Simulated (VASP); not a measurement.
Set up this calculation in VASP 6.6.1, as the native input.

```yaml
Task: single point
Functional: PBE
Potentials_or_basis: VASP PAW PBE potentials, release 64 (W_sv, C)
Cutoff: 520 eV
k_mesh: 10 × 10 × 1
Occupations: gaussian, width 0.1 eV
Spin: no spin polarisation
Dipole_correction: yes
Further_INCAR_settings: ALGO = Normal; EDIFF = 1e-06; NBANDS = 31
```

The structure of W3C lies in POSCAR:

```
W3C
1.0
    2.7571643597      0.0000000000      0.0000000000
   -0.9190547866      2.5994794874      0.0000000000
    0.0000000000      0.0000000000     19.8562161029
W C
3 1
Direct
    0.5000000000      0.5000000000      0.2014482507
    0.0000000000      0.0000000000      0.3111437107
    0.5000000000      0.5000000000      0.4208362792
    0.5000000000      0.5000000000      0.5190554467
```

One way to write it, as run:

INCAR

```
  PREC = Accurate
  ENCUT = 520
  EDIFF = 1E-6
  ISMEAR = 0
  SIGMA = 0.1
  LREAL = F
  LASPH = T
  NELM = 80
  ALGO = Normal
  ISIF = 2
  LWAVE = F
  LCHARG = F
  LDIPOL = T
  IDIPOL = 3
  DIPOL = 0.5 0.5 0.363
  GGA = PE
  NBANDS = 31
```

KPOINTS

```
regular mesh
0
Gamma
  10 10 1
```

Potentials or basis: VASP PAW PBE potentials, release 64 (W_sv, C).

Launch:

```bash
$ cat potpaw_PBE.64/W_sv/POTCAR potpaw_PBE.64/C/POTCAR > POTCAR
$ mpirun -np 1 vasp_std > vasp.out
```

It gave:

- Largest force: 1.492 eV/Å
- Band gap on the k mesh: zero (bands 23 and 24 overlap by 1.80 eV)

Caveat: spin-orbit coupling is left out, which moves the levels of the heavy elements.

Wall time 4.5 min on 1 thread of Intel(R) Xeon(R) 6975P-C (Granite Rapids), with other jobs on the host, peak memory 0.34 GiB.
